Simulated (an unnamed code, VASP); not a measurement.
# Two plane-wave programs on PtS2

```
Pt S
1.0
     3.53800    0.00000    0.00000
    -1.76900    3.06400    0.00000
     0.00000    0.00000   29.68496
Pt S
1 2
Direct
  0.00000 0.00000 0.30318
  0.33333 0.66667 0.34494
  0.66667 0.33333 0.26142
```

Alike in both runs: task single point; functional r2SCAN; k mesh 12 × 12 × 1; no spin polarisation.

|  | VASP | unnamed code |
| --- | --- | --- |
| version | VASP 6.6.1 | unnamed code |
| potentials or method | VASP PAW PBE potentials, release 64 (Pt, S) | plane waves, PAW |
| plane-wave cutoff (eV) | 520 | 500 |
| occupations | gaussian, width 0.01 eV | fixed |
| valence electrons in the cell | 22 | 30 |

|  | VASP | unnamed code | unnamed code less VASP |
| --- | --- | --- | --- |
| gap on the k mesh at the Fermi level (eV) | 2.05 | 2.06 | +0.007 |

VASP's potentials were made for PBE, not for r2SCAN. VASP's potentials hold 22 valence electrons a cell and the unnamed code's 30, so a difference there can come from the potentials and not from the codes. The unnamed code's warnings: xc potential rough in thin density.

Spin-orbit coupling is off throughout.

How long it took:

- unnamed code: 9.6 s of wall time on 2 threads of an AMD EPYC 7R13 (Zen 3), started by `dft run input.yaml --threads 2 --pin off --max-ram 20275MiB --backend cpu --events-out ev --progress --plain --runs-dir out`.

Each time is that of a single run on a host shared with other jobs, which can slow it. A run may also have computed things that aren't shown. The unnamed code was a development build. These times show the scale of the cost.
